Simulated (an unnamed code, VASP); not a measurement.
## Sn12O25: VASP beside the unnamed code

The input INCAR:

```
SYSTEM = Sn12O25
PREC = Accurate
ENCUT = 520
EDIFF = 1E-7
ISMEAR = 0
SIGMA = 0.05
LREAL = Auto
LASPH = .True.
NELM = 150
ALGO = Normal
ISIF = 2
LWAVE = .False.
LCHARG = .True.
ISPIN = 2
MAGMOM = 0 0 0 0 0 0 0 0 0 0 0 0 0 0 0 0 0 0 0 0 0 0 0 0 0 0 0 0 0.2 0 0 0 0.2 0 0 0.2 1.79
LORBIT = 11
GGA = PE
LELF = .True.
LVHAR = .True.
NBANDS = 187
LUSENCCL = .False.
```

Contents of KPOINTS:

```
regular mesh
0
Gamma
  2 2 1
  0 0 0
```

Contents of POSCAR:

```
Sn12O25
1.0
   -5.3733100000      5.3733100000      1.6162330000
   -5.3733100000     -5.3733100000      1.6162330000
    0.0000000000      0.0000000000      9.6973980000
Sn O
12 25
Direct
    0.1831788400      0.4819028084      0.0552020111
    0.1831379112      0.4816122211      0.3883944344
    0.1836464446      0.4808688311      0.7220190603
    0.4837975188      0.8149727004      0.1162296860
    0.4829852987      0.8148576847      0.4494904804
    0.4831017005      0.8147190449      0.7832212462
    0.5159397526      0.1813461596      0.2164311751
    0.5169489030      0.1815966209      0.5493799118
    0.5172614345      0.1814058460      0.8831177791
    0.8168503972      0.5145407336      0.2773747413
    0.8165826599      0.5154138837      0.6104549917
    0.8167100554      0.5147384694      0.9443644244
    0.7019177337      0.3792513521      0.1525073349
    0.7018910262      0.3798026524      0.4857343494
    0.7022077563      0.3799145707      0.8188709164
    0.3812749041      0.2963126626      0.0529248861
    0.3812682150      0.2962947348      0.3865153061
    0.3818754739      0.2959158279      0.7197408722
    0.6187520564      0.7001198629      0.2795924288
    0.6181780659      0.7003029999      0.6129109709
    0.6186568083      0.6998518923      0.9462493664
    0.2980306777      0.6170556105      0.1801766560
    0.2979096091      0.6164200772      0.5137230873
    0.2980723288      0.6166700969      0.8468234263
    0.0527679829      0.3627615027      0.2633126459
    0.0522662436      0.3629078250      0.5969178460
    0.0525316354      0.3631422772      0.9300633753
    0.3644605302      0.9454420285      0.2808113265
    0.3645241494      0.9456434351      0.6144179008
    0.3653089736      0.9457097499      0.9476257282
    0.9472537445      0.6334390862      0.0694047674
    0.9474429272      0.6333265817      0.4024235217
    0.9476568492      0.6335786347      0.7357279438
    0.6354782688      0.0509994712      0.0519033474
    0.6347891033      0.0506180562      0.3850341774
    0.6355009199      0.0505149826      0.7181047051
    0.9982094927      0.9788918852      0.6703295527
```

Input for the unnamed code:

```yaml
crystal:
  lattice:
    - [-5.37331, 5.37331, 1.616233]
    - [-5.37331, -5.37331, 1.616233]
    - [0.0, 0.0, 9.697398]
  atoms:
    - { symbol: Sn, position: [0.18317884, 0.4819028084, 0.0552020111] }
    - { symbol: Sn, position: [0.1831379112, 0.4816122211, 0.3883944344] }
    - { symbol: Sn, position: [0.1836464446, 0.4808688311, 0.7220190603] }
    - { symbol: Sn, position: [0.4837975188, 0.8149727004, 0.116229686] }
    - { symbol: Sn, position: [0.4829852987, 0.8148576847, 0.4494904804] }
    - { symbol: Sn, position: [0.4831017005, 0.8147190449, 0.7832212462] }
    - { symbol: Sn, position: [0.5159397526, 0.1813461596, 0.2164311751] }
    - { symbol: Sn, position: [0.516948903, 0.1815966209, 0.5493799118] }
    - { symbol: Sn, position: [0.5172614345, 0.181405846, 0.8831177791] }
    - { symbol: Sn, position: [0.8168503972, 0.5145407336, 0.2773747413] }
    - { symbol: Sn, position: [0.8165826599, 0.5154138837, 0.6104549917] }
    - { symbol: Sn, position: [0.8167100554, 0.5147384694, 0.9443644244] }
    - { symbol: O, position: [0.7019177337, 0.3792513521, 0.1525073349] }
    - { symbol: O, position: [0.7018910262, 0.3798026524, 0.4857343494] }
    - { symbol: O, position: [0.7022077563, 0.3799145707, 0.8188709164] }
    - { symbol: O, position: [0.3812749041, 0.2963126626, 0.0529248861] }
    - { symbol: O, position: [0.381268215, 0.2962947348, 0.3865153061] }
    - { symbol: O, position: [0.3818754739, 0.2959158279, 0.7197408722] }
    - { symbol: O, position: [0.6187520564, 0.7001198629, 0.2795924288] }
    - { symbol: O, position: [0.6181780659, 0.7003029999, 0.6129109709] }
    - { symbol: O, position: [0.6186568083, 0.6998518923, 0.9462493664] }
    - { symbol: O, position: [0.2980306777, 0.6170556105, 0.180176656] }
    - { symbol: O, position: [0.2979096091, 0.6164200772, 0.5137230873] }
    - { symbol: O, position: [0.2980723288, 0.6166700969, 0.8468234263] }
    - { symbol: O, position: [0.0527679829, 0.3627615027, 0.2633126459] }
    - { symbol: O, position: [0.0522662436, 0.362907825, 0.596917846] }
    - { symbol: O, position: [0.0525316354, 0.3631422772, 0.9300633753] }
    - { symbol: O, position: [0.3644605302, 0.9454420285, 0.2808113265] }
    - { symbol: O, position: [0.3645241494, 0.9456434351, 0.6144179008], spin: 0.2 }
    - { symbol: O, position: [0.3653089736, 0.9457097499, 0.9476257282] }
    - { symbol: O, position: [0.9472537445, 0.6334390862, 0.0694047674] }
    - { symbol: O, position: [0.9474429272, 0.6333265817, 0.4024235217] }
    - { symbol: O, position: [0.9476568492, 0.6335786347, 0.7357279438], spin: 0.2 }
    - { symbol: O, position: [0.6354782688, 0.0509994712, 0.0519033474] }
    - { symbol: O, position: [0.6347891033, 0.0506180562, 0.3850341774] }
    - { symbol: O, position: [0.6355009199, 0.0505149826, 0.7181047051], spin: 0.2 }
    - { symbol: O, position: [0.9982094927, 0.9788918852, 0.6703295527], spin: 1.79 }
magnetization:
  spin_polarized: true
basis:
  ecutwfc: 420
  fft_grid_basis: typed
kpoints:
  mp_grid: { grid: [2, 2, 1] }
hamiltonian:
  xc: pbe
  pseudopotentials: { kind: paw }
scf:
  occupations: { method: gaussian, width: 0.05 }
output:
  forces: true
  stress: false
  eigenvalues: true
  bader: true
  write_density: true
  volumetric_format: npy
  populations: true
```

Alike in both runs: task single point; functional PBE; k mesh 2 × 2 × 1; occupations gaussian, width 0.05 eV; collinear spin.

```csv
,VASP,unnamed code
version,VASP 6.6.1,unnamed code
potentials or method,"VASP PAW PBE potentials, release 64 (Sn_d, O)","scalar-relativistic, plane waves, PAW"
plane-wave cutoff (eV),520,420
valence electrons in the cell,318,318
```

The unnamed code gave:

```
gap on the k mesh at the Fermi level (eV)                     : 0.41
rms of the force components (eV/Å)                            : 0.011
net moment per atom (μB)                                      : 0.05
size of the moment on the site where the two differ most (μB) : 1.79
```

**Question.** Which values does VASP return?

**Answer.** gap on the k mesh at the Fermi level (eV): 0.39; rms of the force components (eV/Å): 0.022; net moment per atom (μB): 0.05; size of the moment on the site where the two differ most (μB): 1.49.

Site moments also hang on the region over which each program counts them. Atom by atom the forces differ by 0.017 eV/Å (rms over components).

Run times:

|  | VASP | unnamed code |
| --- | --- | --- |
| wall time | not given | 124 s |
| run on | 1 MPI rank | 4 threads |
| processor | AMD EPYC 7R13 (Zen 3) | Arm Neoverse V2 |
| GPUs | 1 NVIDIA H100 GPU | none |
| launch command | `mpirun -np 1 vasp_std > vasp.out` | `dft run input.yaml --threads 4 --pin off --max-ram 10240MiB --backend cpu --events-out ev --progress --plain --runs-dir out` |

Each run was timed once on a shared host, so it is rough. A time includes anything else that the run computed. The unnamed code was a development build.
